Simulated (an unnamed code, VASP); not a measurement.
# Li2La2Ge3 in VASP and in the unnamed code

```
Li La Ge
1.0
     2.22771   -9.32100    0.00000
     2.22771    9.32100    0.00000
     0.00000    0.00000    6.87302
Li La Ge
4 4 6
Direct
  0.81085 0.18915 0.56207
  0.18915 0.81085 0.06207
  0.18915 0.81085 0.43793
  0.81085 0.18915 0.93793
  0.55131 0.44869 0.25000
  0.44869 0.55131 0.75000
  0.34033 0.65967 0.25000
  0.65967 0.34033 0.75000
  0.93875 0.06125 0.06893
  0.06125 0.93875 0.56893
  0.06125 0.93875 0.93107
  0.93875 0.06125 0.43107
  0.71997 0.28003 0.25000
  0.28003 0.71997 0.75000
```

Alike in both runs: functional LDA; k mesh 5 × 5 × 4; occupations fermi-dirac, width 0.1 eV; no spin polarisation.

The unnamed code relaxed the structure, and its values are those at the end. VASP's run is a single point on that final structure, the one shown.

```csv
,VASP,unnamed code
version,VASP 6.6.1,unnamed code
potentials or method,"VASP PAW LDA potentials, release 64 (Li_sv, La, Ge_d)",PAW plane waves
plane-wave cutoff (eV),520,420
valence electrons in the cell,140,140
```

|  | VASP | unnamed code | unnamed code less VASP |
| --- | --- | --- | --- |
| rms of the force components (eV/Å) | 0.003 | 0.002 | -0.0014 |

The unnamed code warns that its potentials were made for another functional, while VASP's fit it. LDA's correlation is that of Perdew and Zunger in VASP and of Perdew and Wang (1992) in the unnamed code.

Spin-orbit coupling is off throughout. Noted on VASP's run: the cutoff is under 1.25 times that of the potentials, so the pressure is a little rough.

How long it took:

- unnamed code: 86 s of wall time on 4 threads of an Intel Xeon Platinum 8375C (Ice Lake), started by `dft run input.yaml --threads 4 --pin off --max-ram 10240MiB --backend cpu --events-out ev --progress --plain --runs-dir out`.

Each run was timed once on a host shared with other jobs, which can slow it. The unnamed code's time covers its whole relaxation, of 6 steps. The unnamed code was a development build.
